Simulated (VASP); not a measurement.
A run of VASP 6.6.1 is set up as follows.

The input POSCAR:

```
LaH3O3
1.0
    6.5520865658      0.0000000000      0.0000000000
   -3.2760432829      5.6742734137      0.0000000000
    0.0000000000      0.0000000000      3.8408825570
La H O
2 6 6
Direct
    0.3333333333      0.6666666667      0.2500000000
    0.6666666667      0.3333333333      0.7500000000
    0.2761808308      0.1439602241      0.2500000000
    0.1322206067      0.2761808308      0.7500000000
    0.8560397759      0.1322206067      0.2500000000
    0.7238191692      0.8560397759      0.7500000000
    0.8677793933      0.7238191692      0.2500000000
    0.1439602241      0.8677793933      0.7500000000
    0.3913656307      0.3094371901      0.2500000000
    0.0819284407      0.3913656307      0.7500000000
    0.6905628099      0.0819284407      0.2500000000
    0.6086343693      0.6905628099      0.7500000000
    0.9180715593      0.6086343693      0.2500000000
    0.3094371901      0.9180715593      0.7500000000
```

INCAR.step1

```
ALGO     = Normal         # electronic algorithm
EDIFF    = 1E-4           # SCF threshold, eV
ENCUT    = 520            # plane-wave cutoff, eV
GGA      = PE             # functional
ISMEAR   = 0              # smearing method
LASPH    = True           # aspherical terms in the spheres
LCHARG   = False          # write CHGCAR
LREAL    = False          # projectors in reciprocal space
LWAVE    = True           # write WAVECAR
NBANDS   = 45             # bands
NELM     = 80             # most SCF steps
PREC     = Accurate       # precision mode
SIGMA    = 0.02           # smearing width, eV
```

File INCAR.step2:

```
ALGO     = Normal         # electronic algorithm
EDIFF    = 1E-7           # SCF threshold, eV
ENCUT    = 520            # plane-wave cutoff, eV
ISIF     = 2              # what is computed and relaxed
ISMEAR   = 0              # smearing method
ISTART   = 1            
LASPH    = True           # aspherical terms in the spheres
LCHARG   = False          # write CHGCAR
LMIXTAU  = True         
LREAL    = False          # projectors in reciprocal space
LWAVE    = False          # write WAVECAR
METAGGA  = R2SCAN         # meta-GGA
NBANDS   = 45             # bands
NELM     = 80             # most SCF steps
PREC     = Accurate       # precision mode
SIGMA    = 0.02           # smearing width, eV
```

File KPOINTS:

```
k-points
0
Gamma
  6 6 6
```

Potentials or basis: VASP PAW PBE potentials, release 64 (La, H, O).

Run with:

```sh
$ cat potpaw_PBE.64/La/POTCAR potpaw_PBE.64/H/POTCAR potpaw_PBE.64/O/POTCAR > POTCAR
$ cp INCAR.step1 INCAR
$ mpirun -np 1 vasp_std > vasp.out
$ cp INCAR.step2 INCAR
$ mpirun -np 1 vasp_std > vasp.out
```

What does it give for the band gap on the k mesh?

4.23 eV.

Predict the largest force.

0.190 eV/Å.

What does it give for the pressure?

-0.1 GPa.

Stress tensor (GPa, compression positive):
```
 0.11  0.00  0.00
 0.00  0.11  0.00
 0.00  0.00 -0.55
```

Caveat: the PAW data sets were made with another functional, which shifts forces and pressure a little; spin-orbit coupling is left out, which moves the levels of the heavy elements. A k mesh can miss the band edges.

The r2SCAN single point behind this (14 atoms in its input) took 11 min of wall time on one MPI rank of Intel Xeon 6975P-C (Granite Rapids). The host was shared with other jobs.
